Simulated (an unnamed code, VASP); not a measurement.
# Pt in VASP and in the unnamed code

Contents of INCAR:

```
PREC = Accurate
ENCUT = 520
EDIFF = 1E-6
ISMEAR = 0
SIGMA = 0.1
LREAL = False
LASPH = True
NELM = 100
ALGO = Normal
ISIF = 2
LWAVE = False
LCHARG = False
NBANDS = 11
```

Contents of KPOINTS:

```
regular mesh
0
Gamma
  14 14 14
```

File POSCAR:

```
Pt
1.0
    0.0000000000      1.9474302061      1.9474302061
    1.9474302061      0.0000000000      1.9474302061
    1.9474302061      1.9474302061      0.0000000000
Pt
1
Direct
    0.0000000000      0.0000000000      0.0000000000
```

Input for the unnamed code:

```yaml
crystal:
  lattice:
    - [0.0, 1.9474302061, 1.9474302061]
    - [1.9474302061, 0.0, 1.9474302061]
    - [1.9474302061, 1.9474302061, 0.0]
  atoms:
    - { symbol: Pt, position: [0.0, 0.0, 0.0] }
hamiltonian:
  xc: lda
  pseudopotentials:
    kind: paw
    paw:
      Pt: "pseudopotentials/Pt.paw"
basis:
  ecutwfc: 420
  fft_grid_basis: typed
kpoints:
  mp_grid: { grid: [14, 14, 14], shift: [0, 0, 0] }
magnetization:
  spin_polarized: false
scf:
  occupations: { method: gaussian, width: 0.1 }
  lower_state_search: "off"
output:
  stress: true
```

Alike in both runs: task single point; functional LDA; k mesh 14 × 14 × 14; occupations gaussian, width 0.1 eV; no spin polarisation.

```csv
,VASP,unnamed code
version,VASP 6.6.1,unnamed code
potentials or method,"VASP PAW LDA potentials, release 64 (Pt), cutoff 520 eV","plane waves (420 eV) with PAW, scalar-relativistic"
valence electrons in the cell,10,18
```

```tsv
	VASP	unnamed code	unnamed code less VASP
pressure (GPa)	0.4	-0.4	-0.75
```

LDA's correlation is that of Perdew and Zunger in VASP and of Perdew and Wang (1992) in the unnamed code. VASP's potentials hold 10 valence electrons a cell and the unnamed code's 18, so a difference there can come from the potentials and not from the codes.

Spin-orbit coupling is off throughout.

Run times:

|  | VASP | unnamed code |
| --- | --- | --- |
| wall time | not given | 0.63 s |
| run on | 1 core | 2 threads |
| processor | Intel Xeon 8259CL | Arm Neoverse V2 |
| launch command | `mpirun -np 1 vasp_std > vasp.out` | `dft run input.yaml --threads 2 --pin off --max-ram 5120MiB --backend cpu --events-out ev --progress --plain --runs-dir out` |

Each run was timed once on a shared host, so it is rough. A run may also have computed things that aren't shown. The unnamed code was a development build. These times show the scale of the cost.
